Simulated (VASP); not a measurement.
The system is CdTe.

```
Cd Te
1.0
     0.00000    3.27990    3.27990
     3.27990    0.00000    3.27990
     3.27990    3.27990    0.00000
Cd Te
1 1
Direct
  0.00000 0.00000 0.00000
  0.25000 0.25000 0.25000
```

Program: VASP 6.6.1. Alike in all runs: task single point; no spin polarisation; cell as given; smearing gaussian 0.01 eV. Hardware: 1 thread of Intel Xeon 8259CL, on a shared host.

Q: Order these runs on this cell by their wall time, lowest first.
A. level PBE; potentials or basis VASP PAW PBE potentials, release 64 (Cd, Te); k mesh 6 × 6 × 6; cutoff (eV) 500
B. level LDA; potentials or basis VASP PAW LDA potentials, release 64 (Cd, Te); k mesh 4 × 4 × 4; cutoff (eV) 500
C. level r2SCAN; potentials or basis VASP PAW PBE potentials, release 64 (Cd, Te); k mesh 4 × 4 × 4; cutoff (eV) 550

A: B (14 s), A (33 s), C (89 s).
